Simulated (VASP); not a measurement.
Set up this calculation in VASP 6.6.1, as the native input.

* Task: single point
* Functional: PBE
* Potentials or basis: VASP PAW PBE potentials, release 64 (Hf_pv, O)
* Cutoff: 600 eV
* k mesh: 4 × 6 × 4
* Occupations: gaussian, width 0.1 eV
* Spin: no spin polarisation
* Dipole correction: no
* Further INCAR settings: ALGO = Normal; EDIFF = 1e-06; NBANDS = 38

The structure of HfO3 lies in POSCAR:

```
HfO3
1.0
    4.1533105377      0.0000000000      0.0000000000
    0.0000000000      2.9114240734      0.0000000000
   -0.9755338829      0.0000000000      7.3531827878
Hf O
2 6
Direct
    0.2855848500      0.7500000000      0.6513595400
    0.7144151500      0.2500000000      0.3486404600
    0.8757290400      0.7500000000      0.1781847800
    0.1242709600      0.2500000000      0.8218152200
    0.2377023600      0.2500000000      0.4480989900
    0.7622976400      0.7500000000      0.5519010100
    0.5271572200      0.2500000000      0.8219514500
    0.4728427800      0.7500000000      0.1780485500
```

One way to write it, as run:

INCAR

```
ALGO = Normal
EDIFF = 1E-6
ENCUT = 600
GGA = PE
GGA_COMPAT = False
ISIF = 2
ISMEAR = 0
LASPH = True
LCHARG = False
LREAL = False
LWAVE = False
NBANDS = 38
NELM = 120
PREC = Accurate
SIGMA = 0.1
```

KPOINTS

```
k-points
0
Gamma
  4 6 4
```

Potentials or basis: VASP PAW PBE potentials, release 64 (Hf_pv, O).

The run is started by

```bash
$ cat potpaw_PBE.64/Hf_pv/POTCAR potpaw_PBE.64/O/POTCAR > POTCAR
$ mpirun -np 1 vasp_std > vasp.out
```

It gave:

The pressure is 14.0 GPa, the largest force is 2.243 eV/Å and the band gap on the k mesh is 1.99 eV (least direct gap 2.05 eV).

Caveat: the stress differs along the axes, from -8 to 41 GPa; spin-orbit coupling is left out, which moves the levels of the heavy elements; forces of over 1 eV/Å act on the atoms, so gaps and moduli don't describe the material at rest.

It took 76 s on 1 thread of Oxide Virtual Turin-like Processor, on a shared host, peak memory 0.26 GiB.
